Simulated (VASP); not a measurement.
Crystal: C.

```xyz
2
Lattice="0.0000 1.7834 1.7834 1.7834 0.0000 1.7834 1.7834 1.7834 0.0000" Properties=species:S:1:pos:R:3 pbc="T T T"
C     0.0000    0.0000    0.0000
C     0.8917    0.8917    0.8917
```

| Item | Value |
| --- | --- |
| Program | VASP 6.6.1 |
| Task | relaxation of cell and atoms |
| Functional | LDA |
| Potentials or basis | VASP PAW LDA potentials, release 64 (C) |
| Cutoff | 600 eV |
| k mesh | 13 × 13 × 13 |
| Occupations | fermi-dirac, width 0.01 eV |
| Spin | no spin polarisation |

At the start: pressure -12.4 GPa; volume 5.67 Å³/atom.

**Question.** How do energy, volume and symmetry change on relaxing?

**Answer.** Over 3 steps the energy falls by 6.2 meV/atom and the volume is 5.52 Å³/atom (-2.7 %); space group Fd-3m (No. 227, to 0.1 Å) before and after.

Step by step:
| step | energy change (eV) | largest force (eV/Å) | pressure (GPa) | volume (Å³) |
| --- | --- | --- | --- | --- |
| 1 | 0.0000 | 0.0000 | -12.39 | 11.34 |
| 2 | 0.0090 | 0.0000 | 17.97 | 10.64 |
| 3 | -0.0124 | 0.0000 | -0.11 | 11.03 |

Final structure:
```cif
data_structure
_symmetry_space_group_name_H-M 'P 1'
_symmetry_Int_Tables_number 1
_cell_length_a 2.4989
_cell_length_b 2.4989
_cell_length_c 2.4989
_cell_angle_alpha 60.000
_cell_angle_beta 60.000
_cell_angle_gamma 60.000
_cell_volume 11.03
loop_
_atom_site_label
_atom_site_type_symbol
_atom_site_fract_x
_atom_site_fract_y
_atom_site_fract_z
_atom_site_occupancy
C1 C 0.00000 0.00000 0.00000 1
C2 C 0.25000 0.25000 0.25000 1
```

The LDA cell relaxation behind this (2 atoms in its input) took 8.6 s of wall time on one MPI rank of Intel Xeon Platinum 8488C (Sapphire Rapids). The command was `mpirun -np 1 vasp_std > vasp.out`. The host was shared, so the time is rough.
